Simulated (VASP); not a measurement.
# Sb in VASP: notebook, part 2 of 2

VASP 6.6.1. Earlier steps stand in the parts before.

## Step 3: Single point, PBE (biaxial strain in the a-b plane: -2.0 %, then relaxed in part)

File INCAR:

```
SYSTEM = Sb
PREC = Accurate
ENCUT = 520
EDIFF = 1E-7
ISMEAR = 0
SIGMA = 0.1
LREAL = .False.
LASPH = .True.
NELM = 60
ALGO = Normal
ISIF = 2
LWAVE = .False.
LCHARG = .True.
GGA = PE
LELF = .True.
LVHAR = .True.
NBANDS = 12
```

File KPOINTS:

```
Automatic mesh
0
Gamma
  14 10 10
  0 0 0
```

File POSCAR:

```
Sb
1.0
    3.0482675593      0.0000000000      0.0022731401
    0.0000000000      4.3084953933      0.0000000000
   -0.0059894427      0.0000000000      4.4711296350
Sb
2
Direct
    0.0000004961      0.7500000000      0.7499872578
    0.9999995039      0.2500000000      0.2500127422
```

Potentials or basis: VASP PAW PBE potentials, release 64 (Sb).

Command:

```console
$ cat potpaw_PBE.64/Sb/POTCAR > POTCAR
$ mpirun -np 1 vasp_std > vasp.out
```

Wall time 58 s (1 thread of Intel Xeon 6975P-C (Granite Rapids), shared host); peak memory 0.37 GiB.

It converged, with:

| Quantity | Value |
| --- | --- |
| Free energy | -8.1759 eV |
| Pressure | 1.4 GPa |
| Band gap on the k mesh | zero (bands 5 and 6 overlap by 8.55 eV) |

Stress tensor (GPa, compression positive):
```
 3.26  0.00  0.01
 0.00  0.83  0.00
 0.01  0.00 -0.02
```

Levels at points of the mesh, in eV from the Fermi level:
```csv
k point,band 1,band 2,band 3,band 4,band 5,band 6,band 7,band 8,band 9,band 10
"(0.00, 0.00, 0.00)",-12.49,-7.55,-3.83,-3.40,2.13,3.08,3.25,3.68,6.85,7.03
"(0.50, 0.00, 0.00)",-9.85,-5.69,-4.42,-1.81,-1.74,-1.32,4.56,4.94,5.03,5.26
"(0.00, 0.50, 0.00)",-10.69,-10.69,-1.57,-1.57,-1.21,-1.21,5.38,5.38,8.48,8.48
"(0.50, 0.50, 0.00)",-8.00,-8.00,-4.05,-4.05,0.58,0.58,1.43,1.43,5.38,5.38
"(0.00, 0.00, 0.50)",-10.79,-10.79,-1.30,-1.30,-0.85,-0.85,5.31,5.31,7.58,7.58
"(0.50, 0.00, 0.50)",-8.10,-8.10,-4.13,-4.13,0.85,0.85,1.80,1.80,5.68,5.68
"(0.00, 0.50, 0.50)",-10.09,-10.09,-5.65,-5.65,5.10,5.10,5.69,5.69,9.00,9.00
"(0.50, 0.50, 0.50)",-7.28,-7.28,-3.68,-3.68,-3.45,-3.45,2.16,2.16,7.33,7.33
```

Caveat: the cell differs from its parent crystal (biaxial strain in the a-b plane: -2.0 %, then relaxed in part); spin-orbit coupling is left out, which moves the levels of the heavy elements.

## Step 4: Single point, PBE (uniaxial strain along a: +2.0 %)

File INCAR:

```
SYSTEM = Sb
PREC = Accurate
ENCUT = 500
EDIFF = 1E-6
ISMEAR = 0
SIGMA = 0.1
LREAL = .FALSE.
LASPH = .TRUE.
NELM = 120
ALGO = Normal
ISIF = 2
LWAVE = .FALSE.
LCHARG = .FALSE.
GGA = PE
NBANDS = 22
GGA_COMPAT = .FALSE.
```

File KPOINTS:

```
regular mesh
0
G
  14 10 10
  0 0 0
```

File POSCAR:

```
Sb
1.0
    3.1726875261      0.0000000000      0.0000000000
    0.0000000000      4.3744417511      0.0000000000
   -0.0096861367      0.0000000000      4.3731512096
Sb
2
Direct
    0.0001822423      0.7500000000      0.7499297063
    0.9998177577      0.2500000000      0.2500702937
```

Potentials or basis: VASP PAW PBE potentials, release 64 (Sb_d_GW).

Command:

```console
$ cat potpaw_PBE.64/Sb_d_GW/POTCAR > POTCAR
$ mpirun -np 1 vasp_std > vasp.out
```

Run time: 7.3 min. Hardware: 1 thread of Intel Xeon Platinum 8375C at 2.90GHz (Ice Lake), shared host; peak memory 0.6 GiB.

It converged, with:

```
Free energy            : -8.2074 eV
Pressure               : -0.5 GPa
Band gap on the k mesh : zero (bands 15 and 16 overlap by 8.14 eV)
```

Stress tensor (GPa, compression positive):
```
-2.63  0.00  0.01
 0.00  0.50  0.00
 0.01  0.00  0.51
```

Levels at points of the mesh, in eV from the Fermi level:
| k point | band 13 | band 14 | band 15 | band 16 | band 17 | band 18 |
| --- | --- | --- | --- | --- | --- | --- |
| (0.00, 0.00, 0.00) | -3.39 | -3.39 | 2.33 | 2.79 | 3.48 | 3.48 |
| (0.50, 0.00, 0.00) | -4.61 | -1.68 | -1.68 | -1.30 | 4.81 | 5.02 |
| (0.00, 0.50, 0.00) | -1.18 | -1.18 | -0.71 | -0.71 | 4.47 | 4.47 |
| (0.50, 0.50, 0.00) | -3.73 | -3.73 | 0.59 | 0.59 | 1.48 | 1.48 |
| (0.00, 0.00, 0.50) | -1.19 | -1.18 | -0.72 | -0.72 | 4.46 | 4.47 |
| (0.50, 0.00, 0.50) | -3.73 | -3.72 | 0.58 | 0.59 | 1.48 | 1.48 |
| (0.00, 0.50, 0.50) | -5.46 | -5.46 | 4.81 | 4.81 | 5.52 | 5.52 |
| (0.50, 0.50, 0.50) | -3.62 | -3.62 | -3.28 | -3.28 | 2.28 | 2.28 |

Caveat: the cell differs from its parent crystal (uniaxial strain along a: +2.0 %); spin-orbit coupling is left out, which moves the levels of the heavy elements.

## Step 5: Single point, PBE (uniaxial strain along a: +4.0 %)

File INCAR:

```
SYSTEM = Sb
PREC = Accurate
ENCUT = 500
EDIFF = 1E-6
ISMEAR = 0
SIGMA = 0.1
LREAL = .False.
LASPH = .True.
NELM = 120
ALGO = Normal
ISIF = 2
LWAVE = .False.
LCHARG = .False.
GGA = PE
NBANDS = 22
GGA_COMPAT = .False.
```

File KPOINTS:

```
regular mesh
0
Gamma
  14 10 10
  0 0 0
```

File POSCAR:

```
Sb
1.0
    3.2348970854      0.0000000000      0.0000000000
    0.0000000000      4.3524596318      0.0000000000
   -0.0098760609      0.0000000000      4.3511755754
Sb
2
Direct
    0.0000435993      0.7500000000      0.7499618989
    0.9999564007      0.2500000000      0.2500381011
```

Command:

```console
$ cat potpaw_PBE.64/Sb_d_GW/POTCAR > POTCAR
$ mpirun -np 1 vasp_std > vasp.out
```

Wall time 3.9 min (1 thread of Intel Xeon Platinum 8488C (Sapphire Rapids), shared host); peak memory 0.6 GiB.

It converged, with:

| Quantity | Value |
| --- | --- |
| Free energy | -8.1763 eV |
| Pressure | -0.8 GPa |
| Band gap on the k mesh | zero (bands 15 and 16 overlap by 7.57 eV) |

Stress tensor (GPa, compression positive):
```
-4.89  0.00  0.03
 0.00  1.29  0.00
 0.03  0.00  1.30
```

Levels at points of the mesh, in eV from the Fermi level:
| k point | band 13 | band 14 | band 15 | band 16 | band 17 | band 18 |
| --- | --- | --- | --- | --- | --- | --- |
| (0.00, 0.00, 0.00) | -3.32 | -3.32 | 2.34 | 2.39 | 3.67 | 3.67 |
| (0.50, 0.00, 0.00) | -4.65 | -1.78 | -1.78 | -1.06 | 4.70 | 5.10 |
| (0.00, 0.50, 0.00) | -1.08 | -1.08 | -0.57 | -0.57 | 4.05 | 4.05 |
| (0.50, 0.50, 0.00) | -3.59 | -3.59 | 0.52 | 0.52 | 1.43 | 1.43 |
| (0.00, 0.00, 0.50) | -1.09 | -1.08 | -0.57 | -0.57 | 4.05 | 4.05 |
| (0.50, 0.00, 0.50) | -3.59 | -3.59 | 0.52 | 0.52 | 1.43 | 1.43 |
| (0.00, 0.50, 0.50) | -5.43 | -5.43 | 4.41 | 4.41 | 5.77 | 5.77 |
| (0.50, 0.50, 0.50) | -3.76 | -3.76 | -3.11 | -3.11 | 2.29 | 2.29 |

Caveat: the cell differs from its parent crystal (uniaxial strain along a: +4.0 %); the stress differs along the axes, from -5 to 1 GPa; spin-orbit coupling is left out, which moves the levels of the heavy elements.

## Step 6: Relaxation of cell and atoms, PBE, target pressure 30 GPa, at which the enthalpy is minimised

This run uses another cell than the first one, of 23.15 Å³/atom.

File INCAR:

```
SYSTEM = Sb
PREC = Accurate
ENCUT = 500
EDIFF = 1E-7
ISMEAR = 0
SIGMA = 0.1
LREAL = .FALSE.
LASPH = .TRUE.
NELM = 120
ALGO = Normal
ISIF = 3
LWAVE = .FALSE.
LCHARG = .FALSE.
GGA = PE
IBRION = 2
NSW = 70
EDIFFG = -0.008
PSTRESS = 300.0
GGA_COMPAT = .FALSE.
NELMIN = 4
```

File KPOINTS:

```
regular mesh
0
G
  14 10 10
  0 0 0
```

File POSCAR:

```
Sb
1.0
    2.8544351646      0.0000000000      0.0095210823
    0.0000000000      4.0273644814      0.0000000000
   -0.0221182432      0.0000000000      4.0271539747
Sb
2
Direct
    1.0000122596      0.7500000000      0.7499992269
   -0.0000122596      0.2500000000      0.2500007731
```

Potentials or basis: VASP PAW PBE potentials, release 64 (Sb).

Command:

```console
$ cat potpaw_PBE.64/Sb/POTCAR > POTCAR
$ mpirun -np 1 vasp_std > vasp.out
```

Wall time 8.6 min (1 thread of Oxide Virtual Turin-like, shared host); peak memory 0.26 GiB.

The run converged. Its results:

* Free energy: -7.1448 eV
* Relaxed volume: 22.69 Å³/atom
* Relaxed cell: a = 2.834 Å, b = 4.001 Å, c = 4.001 Å, α = 90.00°, β = 90.13°, γ = 90.00°
* Space group after relaxing (to 0.1 Å): Pm-3m (No. 221)
* Energy change on relaxing (the run minimises the enthalpy): +81.0 meV/atom
* Ionic steps: 6
* Pressure after relaxing: 30.0 GPa
* Band gap on the k mesh: zero (bands 5 and 6 overlap by 11.90 eV)

The path:
```tsv
step	energy change (eV)	largest force (eV/Å)	pressure (GPa)	volume (Å³)
1	0.0000	0.0001	26.55	46.30
2	0.6706	0.0000	40.13	43.04
3	0.1603	0.0000	29.96	45.39
4	0.1637	0.0000	30.03	45.37
5	0.1587	0.0000	29.93	45.39
6	0.1619	0.0000	29.99	45.38
```

Final structure:
```
CELL_PARAMETERS angstrom
2.83417 0.00000 0.00929
0.00000 4.00144 0.00000
-0.02220 0.00000 4.00123
ATOMIC_POSITIONS crystal
Sb 0.00001 0.75000 0.75000
Sb 0.99999 0.25000 0.25000
```

Levels at points of the mesh, in eV from the Fermi level:
```
           k point  band 3  band 4  band 5  band 6  band 7  band 8
(0.00, 0.00, 0.00)   -4.98   -4.98    0.98    3.85    3.91    3.91
(0.50, 0.00, 0.00)   -2.60   -2.29   -2.28   -2.24    4.32    4.34
(0.00, 0.50, 0.00)   -2.15   -2.15   -1.16   -1.16    6.27    6.27
(0.50, 0.50, 0.00)   -5.61   -5.61    0.71    0.71    2.64    2.64
(0.00, 0.00, 0.50)   -2.15   -2.15   -1.16   -1.16    6.27    6.27
(0.50, 0.00, 0.50)   -5.61   -5.61    0.71    0.71    2.64    2.64
(0.00, 0.50, 0.50)   -7.79   -7.79    6.93    6.93    7.00    7.00
(0.50, 0.50, 0.50)   -5.00   -5.00   -4.96   -4.96    0.98    0.98
```

Caveat: the cell is relaxed towards a set pressure, so the run minimises the enthalpy, not the energy; spin-orbit coupling is left out, which moves the levels of the heavy elements.

## Step 7: The runs side by side

```tsv
task	potentials or basis	cell	cutoff (eV)	gap on the mesh (eV)	pressure (GPa)
single point	VASP PAW PBE potentials, release 64 (Sb)	a = 3.048, b = 4.308, c = 4.448 Å, angles 90.0, 90.1, 90.0°, 2 atoms, atomic positions A	520	none	1.7
single point	VASP PAW PBE potentials, release 64 (Sb)	a = 3.048, b = 4.308, c = 4.471 Å, 2 atoms, atomic positions B	520	none	1.4
single point	VASP PAW PBE potentials, release 64 (Sb_d_GW)	a = 3.173, b = 4.374, c = 4.373 Å, angles 90.0, 90.1, 90.0°, 2 atoms, atomic positions A	500	none	-0.5
single point	VASP PAW PBE potentials, release 64 (Sb_d_GW)	a = 3.235, b = 4.352, c = 4.351 Å, angles 90.0, 90.1, 90.0°, 2 atoms, atomic positions B	500	none	-0.8
relaxation of cell and atoms	VASP PAW PBE potentials, release 64 (Sb)	relaxed to 30 GPa from a = 2.854, b = 4.027, c = 4.027 Å, angles 90.0, 90.1, 90.0°, 2 atoms, atomic positions B	500	none	30.0
```

Alike in all rows: level PBE; no spin polarisation; k mesh 14 × 10 × 10; smearing gaussian 0.1 eV.

Caveats: spin-orbit coupling is left out, which moves the levels of the heavy elements; the stress differs along the axes, from -5 to 1 GPa (at least some runs); the cell is relaxed towards a set pressure, so the run minimises the enthalpy, not the energy (at least some runs).

Absolute energies hang on the potentials; compare differences alone.
